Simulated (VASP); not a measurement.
# Zn (Im-3m) in VASP: notebook

Runs on Zn. Level: PBEsol. Tasks: relaxation of cell and atoms, single point.

Everything below comes from runs of VASP 6.6.1. Logs are shortened: lines on timing, memory, paths and dates and some standing lists are left out, and cuts for length are marked.

**1. The cell of the first run**

It takes space group Im-3m (No. 229, cubic). The conventional cell has a = 3.138 Å, b = 3.138 Å, c = 3.138 Å, α = 90.00°, β = 90.00°, γ = 90.00°. Zn (site symmetry m-3m) has 14 Zn at 2.72 to 3.14 Å within 3.6 Å.

This isn't the form of Zn at room conditions, which is hcp.

**2. Relaxation of cell and atoms, PBEsol**

INCAR

```
SYSTEM = Zn
PREC = Accurate
ENCUT = 500
EDIFF = 1E-7
ISMEAR = 1
SIGMA = 0.05
LREAL = .False.
LASPH = .True.
NELM = 120
ALGO = Normal
ISIF = 3
LWAVE = .False.
LCHARG = .False.
GGA = PS
IBRION = 2
NSW = 60
EDIFFG = -0.01
GGA_COMPAT = .False.
NELMIN = 4
```

KPOINTS

```
Automatic mesh
0
Gamma
  9 9 9
  0 0 0
```

POSCAR

```
Zn
1.0
   -1.5690370000      1.5690370000      1.5690370000
    1.5690370000     -1.5690370000      1.5690370000
    1.5690370000      1.5690370000     -1.5690370000
Zn
1
Direct
    0.0000000000      0.0000000000      0.0000000000
```

Potentials or basis: VASP PAW PBE potentials, release 64 (Zn).

Run with:

```sh
> cat potpaw_PBE.64/Zn/POTCAR > POTCAR
> mpirun -np 1 vasp_std > vasp.out
```

OUTCAR:

```text
SYSTEM = Zn
   PREC = Accurate
   ENCUT = 500
   EDIFF = 1E-7
   ISMEAR = 1
   LREAL = .False.
   LASPH = .True.
   NELM = 120
   ISIF = 3
   GGA = PS
   IBRION = 2
   NSW = 60
   EDIFFG = -0.01
   NELMIN = 4

 ion  position               nearest neighbor table
   1  0.000  0.000  0.000-

  LATTYP: Found a body centered cubic cell.
 ALAT       =     3.1380740000

  Lattice vectors:

 A1 = (  -1.5690370000,   1.5690370000,   1.5690370000)
 A2 = (   1.5690370000,  -1.5690370000,   1.5690370000)
 A3 = (   1.5690370000,   1.5690370000,  -1.5690370000)

Analysis of symmetry for initial positions (statically):
=====================================================================
 Subroutine PRICEL returns:
 Original cell was already a primitive cell.

 Routine SETGRP: Setting up the symmetry group for a
 body centered cubic supercell.

 Subroutine GETGRP returns: Found 48 space group operations
 (whereof 48 operations were pure point group operations)
 out of a pool of 48 trial point group operations.

The static configuration has the point symmetry O_h .

Analysis of symmetry for dynamics (positions and initial velocities):
=====================================================================
 Subroutine PRICEL returns:
 Original cell was already a primitive cell.

 Routine SETGRP: Setting up the symmetry group for a
 body centered cubic supercell.

 Subroutine GETGRP returns: Found 48 space group operations
 (whereof 48 operations were pure point group operations)
 out of a pool of 48 trial point group operations.

The dynamic configuration has the point symmetry O_h .

 Subroutine INISYM returns: Found 48 space group operations
 (whereof 48 operations are pure point group operations),
 and found     1 'primitive' translations

----------------------------------------------------------------------------------------

                                     Primitive cell

  volume of cell :      15.4511

  direct lattice vectors                    reciprocal lattice vectors
    -1.569037000  1.569037000  1.569037000     0.000000000  0.318666800  0.318666800
     1.569037000 -1.569037000  1.569037000     0.318666800  0.000000000  0.318666800
     1.569037000  1.569037000 -1.569037000     0.318666800  0.318666800  0.000000000

  length of vectors
     2.717651803  2.717651803  2.717651803     0.450662911  0.450662911  0.450662911

  position of ions in fractional coordinates (direct lattice)
     0.000000000  0.000000000  0.000000000

  ion indices of the primitive-cell ions
   primitive index   ion index
                 1           1

----------------------------------------------------------------------------------------

 KPOINTS: Automatic mesh

Automatic generation of k-mesh.
 Grid dimensions read from file:
 generate k-points for:    9    9    9

 Generating k-lattice:

  Cartesian coordinates                     Fractional coordinates (reciprocal lattice)
     0.000000000  0.035407422  0.035407422     0.111111111  0.000000000  0.000000000
     0.035407422  0.000000000  0.035407422     0.000000000  0.111111111  0.000000000
     0.035407422  0.035407422  0.000000000     0.000000000  0.000000000  0.111111111

  Length of vectors
     0.050073657  0.050073657  0.050073657

  Shift w.r.t. Gamma in fractional coordinates (k-lattice)
     0.000000000  0.000000000  0.000000000

 Subroutine IBZKPT returns following result:
 ===========================================

 Found     35 irreducible k-points:

 Following reciprocal coordinates:
            Coordinates               Weight
  0.000000  0.000000  0.000000      1.000000
  0.111111  0.000000  0.000000     12.000000
  0.222222  0.000000  0.000000     12.000000
  0.333333  0.000000  0.000000     12.000000
  0.444444  0.000000  0.000000     12.000000
  0.111111  0.111111  0.000000     24.000000
[... 16 lines left out ...]
 -0.333333  0.444444  0.111111     48.000000
 -0.444444 -0.444444  0.111111     24.000000
 [... further k-points ...]
   k-points           NKPTS =     35   k-points in BZ     NKDIM =     35   number of bands    NBANDS=     10
   number of dos      NEDOS =    301   number of ions     NIONS =      1
   total plane-waves  NPLWV =   8000
   dimension x,y,z NGX =    20 NGY =   20 NGZ =   20
   dimension x,y,z NGXF=    40 NGYF=   40 NGZF=   40
   ions per type =               1
   NGX,Y,Z   is equivalent  to a cutoff of  12.23, 12.23, 12.23 a.u.
   NGXF,Y,Z  is equivalent  to a cutoff of  24.47, 24.47, 24.47 a.u.
 SYSTEM =  Zn
   PREC   = accura    normal or accurate (medium, high low for compatibility)
   ISTART =      0    job   : 0-new  1-cont  2-samecut
   ICHARG =      2    charge: 1-file 2-atom 10-const
   ISPIN  =      1    spin polarized calculation?
   LNONCOLLINEAR =      F non collinear calculations
   LSORBIT =      F    spin-orbit coupling
   LASPH  =      T    aspherical Exc in radial PAW
   ENCUT  =  500.0 eV  36.75 Ry    6.06 a.u.   4.95  4.95  4.95*2*pi/ulx,y,z
   NELM   =    120;   NELMIN=  4; NELMDL= -5     # of ELM steps
   EDIFF  = 0.1E-06   stopping-criterion for ELM
   LREAL  =      F    real-space projection
   EDIFFG = -.1E-01   stopping-criterion for IOM
   NSW    =     60    number of steps for IOM
   IBRION =      2    ionic relax: 0-MD 1-quasi-New 2-CG
   NFREE  =      1    steps in history (QN), initial steepest desc. (CG)
   ISIF   =      3    stress and relaxation
   ISYM   =      2    0-nonsym 1-usesym 2-fastsym
   POTIM  = 0.5000    time-step for ionic-motion
   TEBEG  =    0.0;   TEEND  =   0.0 temperature during run
   PSTRESS=    0.0 pullay stress
   NELECT =      12.0000    total number of electrons
   NUPDOWN=      -1.0000    fix difference up-down
   EMIN   =  10.00;   EMAX   =-10.00  energy-range for DOS
   EFERMI =   0.00;   METHOD = LEGACY
   ISMEAR =     1;   SIGMA  =   0.05  broadening in eV -4-tet -1-fermi 0-gaus
   EFERMI_NEDOS =   21; number of points for ismear=-14 and -15
   IALGO  =     38    algorithm
   IMIX   =      4    mixing-type and parameters
     AMIX     =   0.40;   BMIX     =  1.00
     AMIX_MAG =   1.60;   BMIX_MAG =  1.00
  volume/ion in A,a.u.               =      15.45       104.27
  Fermi-wavevector in a.u.,A,eV,Ry     =   1.504811  2.843681 30.809811  2.264457
  Thomas-Fermi vector in A             =   2.615742
   LORBIT       =      0    0 simple, 1 ext, 2 COOP (PROOUT), +10 PAW based schemes
   GGA     = PS    functional components
   LHFCALC =     F    Hartree Fock is set to
   AEXX    =    0.0000 exact exchange contribution
   IVDW    =     0    specifies the selected vdW correction
   LEPSILON=     F    determine dielectric tensor
   LRPA    =     F    only Hartree local field effects (RPA)
 conjugate gradient relaxation of ions
 non-spin polarized calculation
 Methfessel and Paxton  Order N= 1 SIGMA  =   0.05
  energy-cutoff  :      500.00
  volume of cell :       15.45
 maximum number of plane-waves:       402
   NGX =  9   NGY =  9   NGZ =  9

--------------------------------------- Ionic step        1  -------------------------------------------

 number of electron      12.0000023 magnetization

 Free energy of the ion-electron system (eV)
  ---------------------------------------------------
  ext. energy  EPLUGINS =         0.00000000
  ---------------------------------------------------
  free energy    TOTEN  =        -1.46310194 eV

  energy without entropy =       -1.46310791  energy(sigma->0) =       -1.46310393

------------------------ aborting loop because EDIFF is reached ----------------------------------------

  FORCE on cell =-STRESS in cart. coord.  units (eV):
  Direction    XX          YY          ZZ          XY          YZ          ZX
  --------------------------------------------------------------------------------------
  -------------------------------------------------------------------------------------
  Total       -0.4943281     -0.4943281     -0.4943281      0.0000000     -0.0000000      0.0000000
  in kB      -51.2585518    -51.2585518    -51.2585518      0.0000000     -0.0000000      0.0000000
  external PRESSURE =     -51.2585518 kB  Pullay stress =       0.0000000 kB
[... 55 lines left out ...]
  energy  without entropy=       -1.4815713696  energy(sigma->0) =       -1.48150462

--------------------------------------- Ionic step        3  -------------------------------------------

 number of electron      11.9999991 magnetization

 Free energy of the ion-electron system (eV)
  ---------------------------------------------------
  ext. energy  EPLUGINS =         0.00000000
  ---------------------------------------------------
  free energy    TOTEN  =        -1.48148431 eV

  energy without entropy =       -1.48159844  energy(sigma->0) =       -1.48152235

 E-fermi :   3.3233     XC(G=0): -12.0054

 val. band max:        3.2983634249   @ k =  -0.4444   0.4444   0.3333
 cond. band min:       3.7610981510   @ k =   0.4444   0.0000   0.0000
 fundamental gap:      0.4627347261
 Fermi energy:         3.3232919084

 k-point     1 :       0.0000    0.0000    0.0000
  band No.  band energies     occupation
      1      -7.5001      2.00000
      2      -4.4934      2.00000
      3      -4.4934      2.00000
      4      -4.4934      2.00000
      5      -3.9250      2.00000
      6      -3.9250      2.00000
      7      23.5639      0.00000
      8      23.5639      0.00000
      9      23.5639      0.00000
     10      24.7864      0.00000
[... 287 lines left out ...]
 k-point    24 :      -0.4444   -0.4444    0.1111
  band No.  band energies     occupation
      1      -4.9514      2.00000
      2      -4.6192      2.00000
      3      -4.3529      2.00000
      4      -4.0231      2.00000
      5      -3.6374      2.00000
      6       2.0850      2.00000
      7       3.2674      2.06684
      8       9.7919      0.00000
      9      16.7884      0.00000
     10      21.0916      0.00000

 [... further k-points ...]
[... 5 lines left out ...]
  --------------------------------------------------------------------------------------
  -------------------------------------------------------------------------------------
  Total        0.0018706      0.0018706      0.0018706     -0.0000000     -0.0000000      0.0000000
  in kB        0.2081860      0.2081860      0.2081860     -0.0000000     -0.0000000      0.0000000
  external PRESSURE =       0.2081860 kB  Pullay stress =       0.0000000 kB
[... 16 lines left out ...]
  FREE ENERGIE OF THE ION-ELECTRON SYSTEM (eV)
  ---------------------------------------------------
  free  energy   TOTEN  =        -1.4814843054 eV

  energy  without entropy=       -1.4815984393  energy(sigma->0) =       -1.48152235

 reached required accuracy - stopping structural energy minimisation
```

Wall time 13 s (1 thread of Intel Xeon 8481C, shared host); peak memory 0.12 GiB.

What came out:

| Item | Value |
| --- | --- |
| Free energy | -1.4815 eV |
| Relaxed volume | 14.40 Å³/atom |
| Relaxed cell | a = 2.654 Å, b = 2.654 Å, c = 2.654 Å, α = 109.47°, β = 109.47°, γ = 109.47° |
| Space group after relaxing (to 0.1 Å) | Im-3m (No. 229) |
| Energy gained by relaxing | 18.4 meV/atom |
| Ionic steps | 3 |
| Pressure after relaxing | 0.0 GPa |
| Band gap on the k mesh | zero (bands 6 and 7 overlap by 3.56 eV) |

Step by step:
```tsv
step	energy change (eV)	largest force (eV/Å)	pressure (GPa)	volume (Å³)
1	0.0000	0.0000	-5.13	15.45
2	-0.0184	0.0000	0.16	14.37
3	-0.0184	0.0000	0.02	14.40
```

Final structure:
```
Zn
1.0
    -1.53248    1.53248    1.53248
     1.53248   -1.53248    1.53248
     1.53248    1.53248   -1.53248
Zn
1
Direct
  0.00000 0.00000 0.00000
```

Levels at points of the mesh, in eV from the Fermi level:
```csv
k point,band 3,band 4,band 5,band 6,band 7,band 8,band 9,band 10
"(0.00, 0.00, 0.00)",-7.82,-7.82,-7.25,-7.25,20.24,20.24,20.24,21.46
```

Caveat: the PAW data sets were made with another functional, which shifts forces and pressure a little.

**3. Single point, PBEsol**

This run uses another cell than the first one, of 14.31 Å³/atom.

INCAR

```
SYSTEM = Zn
ALGO = Normal
EDIFF = 1E-6
ENCUT = 500
GGA = PS
GGA_COMPAT = .FALSE.
ISIF = 2
ISMEAR = 1
LASPH = .TRUE.
LCHARG = .FALSE.
LREAL = .FALSE.
LWAVE = .FALSE.
NBANDS = 12
NELM = 120
PREC = Accurate
SIGMA = 0.05
```

KPOINTS

```
k-points
0
G
  9 9 9
  0 0 0
```

POSCAR

```
Zn
1.0
   -1.5295899464      1.5295899464      1.5295899464
    1.5295899464     -1.5295899464      1.5295899464
    1.5295899464      1.5295899464     -1.5295899464
Zn
1
Direct
    0.0000000000      0.0000000000      0.0000000000
```

Potentials or basis: VASP PAW PBE potentials, release 64 (Zn).

Run with:

```sh
> cat potpaw_PBE.64/Zn/POTCAR > POTCAR
> mpirun -np 1 vasp_std > vasp.out
```

Wall time 4.1 s (1 thread of Intel Xeon (Emerald Rapids), shared host); peak memory 0.12 GiB.

It converged, with:

```
Free energy            : -1.4813 eV
Pressure               : 0.6 GPa
Band gap on the k mesh : zero (bands 6 and 7 overlap by 3.56 eV)
```

Levels at points of the mesh, in eV from the Fermi level:
| k point | band 4 | band 5 | band 6 | band 7 | band 8 | band 9 |
| --- | --- | --- | --- | --- | --- | --- |
| (0.00, 0.00, 0.00) | -7.84 | -7.26 | -7.26 | 20.34 | 20.34 | 20.34 |

Caveat: the PAW data sets were made with another functional, which shifts forces and pressure a little.

The gap in the log of VASP goes by the Fermi energy; the results here count the filled bands.